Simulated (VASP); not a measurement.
A run of VASP 6.6.1:

INCAR

```
PREC = Accurate ; ENCUT = 500
EDIFF = 1E-6 ; ISMEAR = 0
SIGMA = 0.02 ; LREAL = False
LASPH = True ; NELM = 120
ALGO = Normal ; ISIF = 2
LWAVE = False ; LCHARG = False
GGA = PE ; NBANDS = 15
GGA_COMPAT = False
```

The input KPOINTS:

```
regular mesh
0
Gamma
  6 6 6
```

The input POSCAR:

```
CsBr
1.0
    4.3449702762      0.0000000000      0.0000000000
    0.0000000000      4.3449702762      0.0000000000
    0.0000000000      0.0000000000      4.3449702762
Cs Br
1 1
Direct
    0.0000000000      0.0000000000      0.0000000000
    0.5000000000      0.5000000000      0.5000000000
```

Potentials or basis: VASP PAW PBE potentials, release 64 (Cs_sv, Br).

The run is started by

```sh
$ cat potpaw_PBE.64/Cs_sv/POTCAR potpaw_PBE.64/Br/POTCAR > POTCAR
$ mpirun -np 1 vasp_std > vasp.out
```

Hardware: 1 thread of Intel(R) Xeon(R) 6975P-C (Granite Rapids), on a shared host.

Estimate the wall time of this run.

It took 7.5 s on 1 thread of Intel(R) Xeon(R) 6975P-C (Granite Rapids), on a shared host, peak memory 0.18 GiB. Counts: scf iterations 12, k points 20.
